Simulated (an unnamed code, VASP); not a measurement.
**Rh in VASP and in the unnamed code**

```
Rh
1.0
     0.00000    1.91779    1.91779
     1.91779    0.00000    1.91779
     1.91779    1.91779    0.00000
Rh
1
Direct
  0.00000 0.00000 0.00000
```

Alike in both runs: task relaxation of cell and atoms; functional PBE; k mesh 18 × 18 × 18; occupations gaussian, width 0.1 eV; no spin polarisation.

|  | VASP | unnamed code |
| --- | --- | --- |
| version | VASP 6.6.1 | unnamed code |
| potentials or method | VASP PAW PBE potentials, release 64 (Rh_pv) | scalar-relativistic, plane waves, PAW |
| plane-wave cutoff (eV) | 500 | 600 |
| valence electrons in the cell | 15 | 17 |

```tsv
	VASP	unnamed code	unnamed code less VASP
gap on the k mesh at the Fermi level, each at its own relaxed structure (eV)	none	none	-
relaxed volume (Å³/atom)	14.05	14.04	-0.005
relaxed length of the cell vector where the two differ most in proportion (Å)	2.708	2.708	-0.0003
```

A gap of «none» marks a metal or a gap that the smearing closes. VASP's potentials hold 15 valence electrons a cell and the unnamed code's 17, so a difference there can come from the potentials and not from the codes.

Cost of the runs:

- unnamed code: 3 s of wall time on 4 threads of an Intel Xeon 6975P-C (Granite Rapids), started by `dft run input.yaml --threads 4 --pin off --max-ram 10240MiB --backend cpu --events-out ev --progress --plain --runs-dir out`.

Each time is that of a single run on a host shared with other jobs, which can slow it. The unnamed code's time covers its whole relaxation, of 4 steps. The unnamed code was a development build. These times show the scale of the cost.
